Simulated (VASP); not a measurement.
# LiTaO3 (R3c) in VASP: a series of runs

The runs below take LiTaO3 through single point, with PBEsol, r2SCAN.

Everything below comes from runs of VASP 6.6.1. Logs are shortened: lines on timing, memory, paths and dates and some standing lists are left out, and cuts for length are marked.

## (1) The cell of the first run

Symmetry: R3c, No. 161, trigonal system. Conventional cell: a = 5.140 Å, b = 5.140 Å, c = 13.775 Å, α = 90.00°, β = 90.00°, γ = 120.00°. Li (site symmetry 3) has 6 O at 2.04 to 2.27 Å within 2.7 Å. Ta (site symmetry 3) has 6 O at 1.91 to 2.06 Å within 2.5 Å. O (site symmetry 1) has 2 Ta at 1.91 to 2.06 Å and 2 Li at 2.04 to 2.27 Å within 2.5 Å.

## (2) Single point, PBEsol

File INCAR:

```
PREC = Accurate
ENCUT = 750
EDIFF = 1E-6
ISMEAR = 0
SIGMA = 0.1
LREAL = F
LASPH = T
NELM = 120
ALGO = Normal
ISIF = 2
LWAVE = F
LCHARG = F
GGA = PS
NBANDS = 43
GGA_COMPAT = F
```

File KPOINTS:

```
Automatic mesh
0
Gamma
  6 6 6
```

File POSCAR:

```
LiTaO3
1.0
    2.5699213341      1.4837447740      4.5916225551
   -2.5699213341      1.4837447740      4.5916225551
    0.0000000000     -2.9674895480      4.5916225551
Li Ta O
2 2 6
Direct
    0.2795531026      0.2795531026      0.2795531026
    0.7795531026      0.7795531026      0.7795531026
   -0.0040798372     -0.0040798372     -0.0040798372
    0.4959201628      0.4959201628      0.4959201628
    0.1141813303      0.3608461197      0.7213142846
    0.7213142846      0.1141813303      0.3608461197
    0.3608461197      0.7213142846      0.1141813303
    0.2213142846      0.8608461197      0.6141813303
    0.8608461197      0.6141813303      0.2213142846
    0.6141813303      0.2213142846      0.8608461197
```

Potentials or basis: VASP PAW PBE potentials, release 64 (Li_sv, Ta_pv, O).

Command:

```
cat potpaw_PBE.64/Li_sv/POTCAR potpaw_PBE.64/Ta_pv/POTCAR potpaw_PBE.64/O/POTCAR > POTCAR
mpirun -np 1 vasp_std > vasp.out
```

OUTCAR:

```text
PREC = Accurate
   ENCUT = 750
   EDIFF = 1E-6
   ISMEAR = 0
   LREAL = F
   LASPH = T
   NELM = 120
   ISIF = 2
   GGA = PS

 ion  position               nearest neighbor table
   1  0.280  0.280  0.280-   8 2.04  10 2.04   9 2.04   5 2.27   7 2.27   6 2.27   4 2.98   3 3.05
                             3 3.05   3 3.05
   2  0.780  0.780  0.780-   7 2.04   6 2.04   5 2.04   9 2.27   8 2.27  10 2.27   3 2.98   4 3.05
                             4 3.05   4 3.05
   3  0.996  0.996  0.996-   5 1.91   6 1.91   7 1.91   9 2.06   8 2.06  10 2.06   2 2.98   1 3.05
                             1 3.05   1 3.05
   4  0.496  0.496  0.496-   9 1.91  10 1.91   8 1.91   5 2.06   7 2.06   6 2.06   1 2.98   2 3.05
                             2 3.05   2 3.05
   5  0.114  0.361  0.721-   3 1.91   2 2.04   4 2.06   1 2.27
   6  0.721  0.114  0.361-   3 1.91   2 2.04   4 2.06   1 2.27
   7  0.361  0.721  0.114-   3 1.91   2 2.04   4 2.06   1 2.27
   8  0.221  0.861  0.614-   4 1.91   1 2.04   3 2.06   2 2.27
   9  0.861  0.614  0.221-   4 1.91   1 2.04   3 2.06   2 2.27
  10  0.614  0.221  0.861-   4 1.91   1 2.04   3 2.06   2 2.27

  LATTYP: Found a trigonal (rhomboedric) cell.
 ALAT       =     5.4670825772
 COS(alpha) =     0.5580650104

  Lattice vectors:

 A1 = (   2.5699213341,   1.4837447740,   4.5916225551)
 A2 = (  -2.5699213341,   1.4837447740,   4.5916225551)
 A3 = (   0.0000000000,  -2.9674895480,   4.5916225551)

Analysis of symmetry for initial positions (statically):
=====================================================================
 Subroutine PRICEL returns:
 Original cell was already a primitive cell.

 Routine SETGRP: Setting up the symmetry group for a
 trigonal (rhombohedral) supercell.

 Subroutine GETGRP returns: Found  6 space group operations
 (whereof  3 operations were pure point group operations)
 out of a pool of 12 trial point group operations.

The static configuration has the point symmetry C_3 .
 The point group associated with its full space group is C_3v.

Analysis of symmetry for dynamics (positions and initial velocities):
=====================================================================
 Subroutine PRICEL returns:
 Original cell was already a primitive cell.

 Routine SETGRP: Setting up the symmetry group for a
 trigonal (rhombohedral) supercell.

 Subroutine GETGRP returns: Found  6 space group operations
 (whereof  3 operations were pure point group operations)
 out of a pool of 12 trial point group operations.

The dynamic configuration has the point symmetry C_3 .
 The point group associated with its full space group is C_3v.

 Subroutine INISYM returns: Found  6 space group operations
 (whereof  3 operations are pure point group operations),
 and found     1 'primitive' translations

----------------------------------------------------------------------------------------

                                     Primitive cell

  volume of cell :     105.0501

  direct lattice vectors                    reciprocal lattice vectors
     2.569921334  1.483744774  4.591622555     0.194558484  0.112328393  0.072595979
    -2.569921334  1.483744774  4.591622555    -0.194558484  0.112328393  0.072595979
     0.000000000 -2.967489548  4.591622555     0.000000000 -0.224656787  0.072595979

  length of vectors
     5.467082577  5.467082577  5.467082577     0.236094998  0.236094998  0.236094998

  position of ions in fractional coordinates (direct lattice)
     0.279553103  0.279553103  0.279553103
     0.779553103  0.779553103  0.779553103
     0.995920163  0.995920163  0.995920163
     0.495920163  0.495920163  0.495920163
     0.114181330  0.360846120  0.721314285
     0.721314285  0.114181330  0.360846120
     0.360846120  0.721314285  0.114181330
     0.221314285  0.860846120  0.614181330
     0.860846120  0.614181330  0.221314285
     0.614181330  0.221314285  0.860846120

  ion indices of the primitive-cell ions
   primitive index   ion index
                 1           1
                 2           2
                 3           3
[... 47 lines left out ...]
   LHFCALC =     F    Hartree Fock is set to
   AEXX    =    0.0000 exact exchange contribution
   IVDW    =     0    specifies the selected vdW correction
   LEPSILON=     F    determine dielectric tensor
   LRPA    =     F    only Hartree local field effects (RPA)
 non-spin polarized calculation
 Gauss-broadening in eV      SIGMA  =   0.10
  energy-cutoff  :      750.00
  volume of cell :      105.05
 maximum number of plane-waves:      4925
 NGX is ok and might be reduce to    50
   NGX = 25   NGY = 25   NGZ = 25

 number of electron      63.9999999 magnetization

 Free energy of the ion-electron system (eV)
  ---------------------------------------------------
  ext. energy  EPLUGINS =         0.00000000
  ---------------------------------------------------
  free energy    TOTEN  =       -87.81860138 eV

  energy without entropy =      -87.81860138  energy(sigma->0) =      -87.81860138

 E-fermi :   2.1700     XC(G=0): -11.1371

 val. band max:        1.6698772597   @ k =   0.1667   0.1667   0.1667
 cond. band min:       5.4364218651   @ k =   0.0000   0.0000   0.0000
 fundamental gap:      3.7665446054
 Fermi energy:         2.1700281506

 k-point     1 :       0.0000    0.0000    0.0000
  band No.  band energies     occupation
      1     -40.2221      2.00000
      2     -40.2189      2.00000
      3     -31.9364      2.00000
      4     -31.9364      2.00000
      5     -31.9066      2.00000
      6     -31.8192      2.00000
[... 35 lines left out ...]
     42      11.9379      0.00000
     43      13.1979      0.00000

 k-point     2 :       0.1667   -0.0000    0.0000
  band No.  band energies     occupation
      1     -40.2219      2.00000
      2     -40.2191      2.00000
      3     -31.9296      2.00000
      4     -31.9288      2.00000
      5     -31.8971      2.00000
      6     -31.8279      2.00000
[... 1004 lines left out ...]
 k-point    24 :      -0.3333    0.5000    0.1667
  band No.  band energies     occupation
      1     -40.2209      2.00000
      2     -40.2203      2.00000
      3     -31.9418      2.00000
      4     -31.9394      2.00000
      5     -31.8996      2.00000
      6     -31.8369      2.00000
[... 35 lines left out ...]
     42      11.7835      0.00000
     43      12.3616      0.00000

 [... further k-points ...]

------------------------ aborting loop because EDIFF is reached ----------------------------------------

  FORCE on cell =-STRESS in cart. coord.  units (eV):
  Direction    XX          YY          ZZ          XY          YZ          ZX
  --------------------------------------------------------------------------------------
  -------------------------------------------------------------------------------------
  Total        0.5153802      0.5153802      0.4095727      0.0000000     -0.0000000     -0.0000000
  in kB        7.8603494      7.8603494      6.2466206      0.0000000     -0.0000000     -0.0000000
  external PRESSURE =       7.3224398 kB  Pullay stress =       0.0000000 kB

 VOLUME and BASIS-vectors are now :
 -----------------------------------------------------------------------------
  energy-cutoff  :      750.00
  volume of cell :      105.05
      direct lattice vectors                 reciprocal lattice vectors
     2.569921334  1.483744774  4.591622555     0.194558484  0.112328393  0.072595979
    -2.569921334  1.483744774  4.591622555    -0.194558484  0.112328393  0.072595979
     0.000000000 -2.967489548  4.591622555     0.000000000 -0.224656787  0.072595979

 POSITION                                       TOTAL-FORCE (eV/Angst)
 -----------------------------------------------------------------------------------
      0.00000      0.00000      3.85081        -0.000000      0.000000     -0.010691
      0.00000      0.00000     10.73824        -0.000000      0.000000     -0.010691
      0.00000      0.00000     13.71867        -0.000000      0.000000     -0.102772
      0.00000      0.00000      6.83123        -0.000000      0.000000     -0.102772
     -0.63391     -1.43567      5.49315        -0.055770      0.049598      0.037821
      1.56028      0.16886      5.49315        -0.015068     -0.073097      0.037821
     -0.92637      1.26682      5.49315         0.070838      0.023499      0.037821
     -1.64355     -0.21693      7.78896        -0.070838      0.023499      0.037821
      0.63391      1.53182      7.78896         0.055770      0.049598      0.037821
      1.00964     -1.31489      7.78896         0.015068     -0.073097      0.037821
 -----------------------------------------------------------------------------------
    total drift:                                0.000000     -0.000000     -0.000947

  FREE ENERGIE OF THE ION-ELECTRON SYSTEM (eV)
  ---------------------------------------------------
  free  energy   TOTEN  =       -87.8186013829 eV

  energy  without entropy=      -87.8186013829  energy(sigma->0) =      -87.81860138
```

Run time: 4.5 min. Hardware: 1 thread of Oxide Virtual Turin-like, shared host; peak memory 0.43 GiB.

Results:

```
Free energy            : -87.8186 eV
Pressure               : 0.7 GPa
Largest force          : 0.103 eV/Å
Band gap on the k mesh : 3.77 eV (least direct gap 3.79 eV)
```

Forces on the atoms (eV/Å):
```
Li   0.000  0.000 -0.011
Li   0.000  0.000 -0.011
Ta   0.000  0.000 -0.103
Ta   0.000  0.000 -0.103
O   -0.056  0.050  0.038
O   -0.015 -0.073  0.038
O    0.071  0.023  0.038
O   -0.071  0.023  0.038
O    0.056  0.050  0.038
O    0.015 -0.073  0.038
```

Caveat: the PAW data sets were made with another functional, which shifts forces and pressure a little; spin-orbit coupling is left out, which moves the levels of the heavy elements.

## (3) Single point, PBEsol

File INCAR:

```
SYSTEM = LiTaO3
PREC     = Accurate       ! precision mode
ENCUT    = 750            ! plane-wave cutoff, eV
EDIFF    = 1E-6           ! SCF threshold, eV
ISMEAR   = 0              ! smearing method
SIGMA    = 0.02           ! smearing width, eV
LREAL    = .False.        ! projectors in reciprocal space
LASPH    = .True.         ! aspherical terms in the spheres
NELM     = 120            ! most SCF steps
ALGO     = Normal         ! electronic algorithm
ISIF     = 2              ! what is computed and relaxed
LWAVE    = .False.        ! write WAVECAR
LCHARG   = .False.        ! write CHGCAR
GGA      = PS             ! functional
NBANDS   = 43             ! bands
GGA_COMPAT= .False.
```

File KPOINTS:

```
regular mesh
0
Gamma
  6 6 6
  0 0 0
```

File POSCAR:

```
LiTaO3
1.0
    2.5699067588      1.4837363590      4.5904275414
   -2.5699067588      1.4837363590      4.5904275414
    0.0000000000     -2.9674727180      4.5904275414
Li Ta O
2 2 6
Direct
    0.2790702231      0.2790702231      0.2790702231
    0.7790702231      0.7790702231      0.7790702231
   -0.0040694144     -0.0040694144     -0.0040694144
    0.4959305856      0.4959305856      0.4959305856
    0.1138342405      0.3612944308      0.7216855200
    0.7216855200      0.1138342405      0.3612944308
    0.3612944308      0.7216855200      0.1138342405
    0.2216855200      0.8612944308      0.6138342405
    0.8612944308      0.6138342405      0.2216855200
    0.6138342405      0.2216855200      0.8612944308
```

Potentials or basis: VASP PAW PBE potentials, release 64 (Li_sv, Ta_pv, O).

Command:

```
cat potpaw_PBE.64/Li_sv/POTCAR potpaw_PBE.64/Ta_pv/POTCAR potpaw_PBE.64/O/POTCAR > POTCAR
mpirun -np 1 vasp_std > vasp.out
```

It took 3.6 min on 1 thread of Oxide Virtual Turin-like, shared host; peak memory 0.44 GiB.

Results (log left out):

| Item | Value |
| --- | --- |
| Free energy | -87.8193 eV |
| Pressure | 0.6 GPa |
| Largest force | 0.099 eV/Å |
| Band gap on the k mesh | 3.76 eV (least direct gap 3.78 eV) |

Forces on the atoms (eV/Å):
```
Li   0.000  0.000  0.000
Li   0.000  0.000  0.000
Ta   0.000  0.000 -0.099
Ta   0.000  0.000 -0.099
O   -0.042  0.052  0.033
O   -0.024 -0.062  0.033
O    0.066  0.010  0.033
O   -0.066  0.010  0.033
O    0.042  0.052  0.033
O    0.024 -0.062  0.033
```

Stress tensor (GPa, compression positive):
```
0.68 0.00 0.00
0.00 0.68 0.00
0.00 0.00 0.57
```

Levels at points of the mesh, in eV from the valence-band top:
| k point | band 30 | band 31 | band 32 | band 33 | band 34 | band 35 |
| --- | --- | --- | --- | --- | --- | --- |
| (0.00, 0.00, 0.00) | -0.35 | -0.02 | -0.02 | 3.76 | 3.76 | 4.10 |
| (0.50, 0.00, 0.00) | -0.34 | -0.25 | -0.25 | 4.60 | 4.60 | 5.27 |
| (0.50, 0.50, 0.00) | -0.56 | -0.43 | -0.27 | 3.81 | 4.48 | 5.08 |
| (0.50, 0.50, 0.50) | -0.30 | -0.30 | -0.30 | 5.18 | 5.18 | 5.47 |

Caveat: the PAW data sets were made with another functional, which shifts forces and pressure a little; spin-orbit coupling is left out, which moves the levels of the heavy elements.

## (4) Single point, PBEsol

This run uses another cell than the first one, of 10.57 Å³/atom.

File INCAR:

```
PREC = Accurate
ENCUT = 750
EDIFF = 1E-6
ISMEAR = 0
SIGMA = 0.1
LREAL = False
LASPH = True
NELM = 120
ALGO = Normal
ISIF = 2
LWAVE = False
LCHARG = False
GGA = PS
NBANDS = 43
GGA_COMPAT = False
```

File KPOINTS:

```
regular mesh
0
Gamma
  6 6 6
```

File POSCAR:

```
LiTaO3
1.0
    2.5712631600      1.4845194800      4.6148573700
   -2.5712631600      1.4845194800      4.6148573700
    0.0000000000     -2.9690389600      4.6148573700
Li Ta O
2 2 6
Direct
    0.2815000000      0.2815000000      0.2815000000
    0.7815000000      0.7815000000      0.7815000000
    0.0000550000      0.0000550000      0.0000550000
    0.5000550000      0.5000550000      0.5000550000
    0.1123100000      0.3583600000      0.7195900000
    0.7195900000      0.1123100000      0.3583600000
    0.3583600000      0.7195900000      0.1123100000
    0.2195900000      0.8583600000      0.6123100000
    0.8583600000      0.6123100000      0.2195900000
    0.6123100000      0.2195900000      0.8583600000
```

Command:

```
cat potpaw_PBE.64/Li_sv/POTCAR potpaw_PBE.64/Ta_pv/POTCAR potpaw_PBE.64/O/POTCAR > POTCAR
mpirun -np 1 vasp_std > vasp.out
```

Run time: 4.3 min. Hardware: 1 thread of Oxide Virtual Turin-like, shared host; peak memory 0.43 GiB.

It converged, with:

```
Free energy            : -87.7209 eV
Pressure               : 1.8 GPa
Largest force          : 1.134 eV/Å
Band gap on the k mesh : 4.26 eV (least direct gap 4.27 eV)
```

Forces in eV/Å, atoms in the order of the input:
```
Li   0.000  0.000  0.006
Li   0.000  0.000  0.006
Ta   0.000  0.000 -1.134
Ta   0.000  0.000 -1.134
O   -0.162  0.460  0.376
O   -0.318 -0.371  0.376
O    0.480 -0.090  0.376
O   -0.480 -0.090  0.376
O    0.162  0.460  0.376
O    0.318 -0.371  0.376
```

Stress tensor (GPa, compression positive):
```
2.34 0.00 0.00
0.00 2.34 0.00
0.00 0.00 0.72
```

Levels at points of the mesh, in eV from the valence-band top:
```tsv
k point	band 30	band 31	band 32	band 33	band 34	band 35
(0.00, 0.00, 0.00)	-0.57	-0.01	-0.01	4.26	4.26	4.69
(0.50, 0.00, 0.00)	-0.33	-0.26	-0.26	4.59	4.59	5.45
(0.50, 0.50, 0.00)	-0.72	-0.49	-0.26	4.35	4.73	5.31
(0.50, 0.50, 0.50)	-0.33	-0.33	-0.33	5.33	5.33	5.66
```

Caveat: the PAW data sets were made with another functional, which shifts forces and pressure a little; spin-orbit coupling is left out, which moves the levels of the heavy elements. A k mesh can miss the band edges.

## (5) Single point, r2SCAN

File POSCAR:

```
LiTaO3
1.0
    2.5699067588      1.4837363590      4.5904275414
   -2.5699067588      1.4837363590      4.5904275414
    0.0000000000     -2.9674727180      4.5904275414
Li Ta O
2 2 6
Direct
    0.2790702231      0.2790702231      0.2790702231
    0.7790702231      0.7790702231      0.7790702231
   -0.0040694144     -0.0040694144     -0.0040694144
    0.4959305856      0.4959305856      0.4959305856
    0.1138342405      0.3612944308      0.7216855200
    0.7216855200      0.1138342405      0.3612944308
    0.3612944308      0.7216855200      0.1138342405
    0.2216855200      0.8612944308      0.6138342405
    0.8612944308      0.6138342405      0.2216855200
    0.6138342405      0.2216855200      0.8612944308
```

File INCAR.step1:

```
  PREC = Accurate
  ENCUT = 830
  ISMEAR = 0
  SIGMA = 0.02
  LREAL = F
  LASPH = T
  NELM = 120
  NBANDS = 43
  GGA = PE
  ALGO = Normal
  EDIFF = 1E-5
  LWAVE = T
  LCHARG = F
  GGA_COMPAT = F
```

File INCAR.step2:

```
  PREC = Accurate
  ENCUT = 830
  EDIFF = 1E-6
  ISMEAR = 0
  SIGMA = 0.02
  LREAL = F
  LASPH = T
  NELM = 120
  ALGO = Normal
  ISIF = 2
  LWAVE = F
  LCHARG = F
  METAGGA = R2SCAN
  LMIXTAU = T
  NBANDS = 43
  ISTART = 1
  GGA_COMPAT = F
```

KPOINTS is that of step 4.

Command:

```
cat potpaw_PBE.64/Li_sv/POTCAR potpaw_PBE.64/Ta_pv/POTCAR potpaw_PBE.64/O/POTCAR > POTCAR
cp INCAR.step1 INCAR
mpirun -np 1 vasp_std > vasp.out
cp INCAR.step2 INCAR
mpirun -np 1 vasp_std > vasp.out
```

Wall time 23 min (1 thread of Oxide Virtual Turin-like, shared host); peak memory 0.54 GiB.

It converged, with:

```yaml
Free_energy: -167.4160 eV
Pressure: 1.5 GPa
Largest_force: 0.104 eV/Å
Band_gap_on_the_k_mesh: 4.29 eV (least direct gap 4.31 eV)
```

Forces on the atoms (eV/Å):
```
Li   0.000  0.000  0.006
Li   0.000  0.000  0.006
Ta   0.000  0.000  0.000
Ta   0.000  0.000  0.000
O   -0.101  0.024 -0.002
O    0.030 -0.100 -0.002
O    0.071  0.076 -0.002
O   -0.071  0.076 -0.002
O    0.101  0.024 -0.002
O   -0.030 -0.100 -0.002
```

Stress tensor (GPa, compression positive):
```
1.39 0.00 0.00
0.00 1.39 0.00
0.00 0.00 1.60
```

Levels at points of the mesh, in eV from the valence-band top:
| k point | band 28 | band 29 | band 30 | band 31 | band 32 | band 33 | band 34 | band 35 | band 36 | band 37 |
| --- | --- | --- | --- | --- | --- | --- | --- | --- | --- | --- |
| (0.00, 0.00, 0.00) | -0.49 | -0.49 | -0.34 | -0.02 | -0.02 | 4.29 | 4.29 | 4.62 | 6.34 | 6.34 |
| (0.50, 0.00, 0.00) | -0.40 | -0.35 | -0.35 | -0.25 | -0.25 | 5.11 | 5.11 | 5.80 | 5.80 | 6.02 |
| (0.50, 0.50, 0.00) | -1.05 | -0.92 | -0.56 | -0.44 | -0.25 | 4.34 | 5.01 | 5.59 | 5.70 | 6.46 |
| (0.50, 0.50, 0.50) | -0.72 | -0.30 | -0.30 | -0.30 | -0.30 | 5.72 | 5.72 | 5.98 | 5.98 | 5.98 |

Caveat: the PAW data sets were made with another functional, which shifts forces and pressure a little; spin-orbit coupling is left out, which moves the levels of the heavy elements. A k mesh can miss the band edges.

## (6) Overview

```tsv
level	cell	cutoff (eV)	smearing	gap on the mesh (eV)	pressure (GPa)	largest force (eV/Å)
PBEsol	a = 5.467 Å, angles 56.1°, 10 atoms, atomic positions A	750	gaussian 0.1 eV	3.77	0.7	0.10
PBEsol	a = 5.466 Å, angles 56.1°, 10 atoms, atomic positions B	750	gaussian 0.02 eV	3.76	0.6	0.10
PBEsol	a = 5.487 Å, angles 55.9°, 10 atoms, atomic positions C	750	gaussian 0.1 eV	4.26	1.8	1.13
r2SCAN	a = 5.466 Å, angles 56.1°, 10 atoms, atomic positions B	830	gaussian 0.02 eV	4.29	1.5	0.10
```

Alike in all rows: task single point; potentials or basis VASP PAW PBE potentials, release 64 (Li_sv, Ta_pv, O); no spin polarisation; k mesh 6 × 6 × 6.

The pressure there spans 0.6 GPa (PBEsol) to 1.5 GPa (r2SCAN); a positive pressure means that this level wants a larger cell, a negative one a smaller.

Caveats: the PAW data sets were made with another functional, which shifts forces and pressure a little; spin-orbit coupling is left out, which moves the levels of the heavy elements.

Absolute energies hang on the potentials; compare differences alone.
